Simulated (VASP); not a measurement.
Wanted: the native input for a VASP 6.6.1 run.

- Task: single point
- Functional: LDA
- Potentials or basis: VASP PAW LDA potentials, release 64 (Li_sv, Nb_sv, O)
- Cutoff: 750 eV
- k mesh: 6 × 6 × 6
- Occupations: gaussian, width 0.05 eV
- Spin: no spin polarisation
- Dipole correction: no
- Further INCAR settings: ALGO = Normal; EDIFF = 1e-06; NBANDS = 45

The structure of LiNbO3 lies in POSCAR:

```
LiNbO3
1.0
    2.7601133587      1.5935521907      3.8941519341
   -2.7601133587      1.5935521907      3.8941519341
    0.0000000000     -3.1871043813      3.8941519341
Li Nb O
2 2 6
Direct
    0.2500000000      0.2500000000      0.2500000000
    0.7500000000      0.7500000000      0.7500000000
    0.0000000000      0.0000000000      0.0000000000
    0.5000000000      0.5000000000      0.5000000000
    0.1254179676      0.3745820324      0.7500000000
    0.7500000000      0.1254179676      0.3745820324
    0.3745820324      0.7500000000      0.1254179676
    0.8745820324      0.6254179676      0.2500000000
    0.2500000000      0.8745820324      0.6254179676
    0.6254179676      0.2500000000      0.8745820324
```

This cell differs from its parent crystal: c/a of the conventional cell at fixed volume 2.1163.

The input as run:

INCAR

```
SYSTEM = LiNbO3
  ALGO = Normal
  EDIFF = 1E-6
  ENCUT = 750
  GGA = CA
  GGA_COMPAT = .FALSE.
  ISIF = 2
  ISMEAR = 0
  LASPH = .TRUE.
  LCHARG = .TRUE.
  LELF = .TRUE.
  LREAL = .FALSE.
  LVHAR = .TRUE.
  LWAVE = .FALSE.
  NBANDS = 45
  NELM = 120
  PREC = Accurate
  SIGMA = 0.05
```

KPOINTS

```
k-points
0
G
  6 6 6
  0 0 0
```

Potentials or basis: VASP PAW LDA potentials, release 64 (Li_sv, Nb_sv, O).

Command:

```sh
$ cat potpaw_LDA.64/Li_sv/POTCAR potpaw_LDA.64/Nb_sv/POTCAR potpaw_LDA.64/O/POTCAR > POTCAR
$ mpirun -np 1 vasp_std > vasp.out
```

It gave:

* Pressure: -4.7 GPa
* Largest force: 0.504 eV/Å
* Band gap on the k mesh: 1.46 eV

Caveat: the stress differs along the axes, from -17 to 20 GPa.

It took 9.9 min on 1 thread of Oxide Virtual Turin-like Processor, on a shared host, peak memory 0.35 GiB.
